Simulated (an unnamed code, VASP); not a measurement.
Al2O3: VASP beside the unnamed code

The input INCAR:

```
SYSTEM = Al2O3
  ALGO = Normal
  EDIFF = 1E-6
  ENCUT = 600
  GGA = PS
  GGA_COMPAT = .FALSE.
  ISIF = 2
  ISMEAR = 0
  LASPH = .TRUE.
  LCHARG = .FALSE.
  LREAL = .FALSE.
  LWAVE = .FALSE.
  NBANDS = 20
  NELM = 120
  PREC = Accurate
  SIGMA = 0.05
```

The input KPOINTS:

```
k-points
0
G
  9 9 9
  0 0 0
```

Contents of POSCAR:

```
Al2O3
1.0
    1.5285385647      0.8825021518      5.6185001537
   -1.5285385647      0.8825021518      5.6185001537
    0.0000000000     -1.7650043037      5.6185001537
Al O
2 3
Direct
    0.8070662345      0.8070662345      0.8070662345
    0.3067220637      0.3067220637      0.3067220637
    0.9717869623      0.9717869623      0.9717869623
    0.4178883852      0.4178883852      0.4178883852
    0.1935353343      0.1935353343      0.1935353343
```

Input for the unnamed code:

```yaml
crystal:
  lattice:
    - [1.5285385647, 0.8825021518, 5.6185001537]
    - [-1.5285385647, 0.8825021518, 5.6185001537]
    - [0.0, -1.7650043037, 5.6185001537]
  atoms:
    - { symbol: Al, position: [0.8070662345, 0.8070662345, 0.8070662345] }
    - { symbol: Al, position: [0.3067220637, 0.3067220637, 0.3067220637] }
    - { symbol: O, position: [0.9717869623, 0.9717869623, 0.9717869623] }
    - { symbol: O, position: [0.4178883852, 0.4178883852, 0.4178883852] }
    - { symbol: O, position: [0.1935353343, 0.1935353343, 0.1935353343] }
basis:
  ecutwfc: 520.0
kpoints:
  mp_grid: { grid: [9, 9, 9] }
hamiltonian:
  xc: pbesol
  pseudopotentials: { kind: paw, paw: { folder: soft_1 } }
scf:
  occupations: { method: gaussian, width: 0.05 }
output:
  forces: true
  stress: true
  eigenvalues: true
```

Alike in both runs: task single point; functional PBEsol; k mesh 9 × 9 × 9; occupations gaussian, width 0.05 eV; no spin polarisation.

```csv
,VASP,unnamed code
version,VASP 6.6.1,unnamed code
potentials or method,"VASP PAW PBE potentials, release 64 (Al, O), cutoff 600 eV","scalar-relativistic, plane waves, PAW"
valence electrons in the cell,24,24
```

|  | VASP | unnamed code | unnamed code less VASP |
| --- | --- | --- | --- |
| gap on the k mesh at the Fermi level (eV) | 3.92 | 3.92 | -0.003 |
| least direct gap on the mesh (eV) | 3.92 | 3.92 | -0.003 |
| pressure (GPa) | -0.8 | -0.7 | +0.08 |
| traceless stress, the component that is largest in VASP (GPa) | 9.07 | 9.09 | +0.020 |
| rms of the force components (eV/Å) | 0.104 | 0.101 | -0.0026 |

VASP's potentials were made for PBE, not for PBEsol, and the unnamed code warns of the same on its side. Atom by atom the forces differ by 0.003 eV/Å (rms over components).

How long it took:

- unnamed code: 3.6 s of wall time on 1 thread of an Intel Xeon 6975P-C (Granite Rapids), started by `dft run input.yaml --threads 1 --pin off --max-ram 2048MiB --backend cpu --events-out ev --progress --plain --runs-dir out`.

Each run was timed once on a shared host, so it is rough. A run may also have computed things that aren't shown. The unnamed code was a development build.
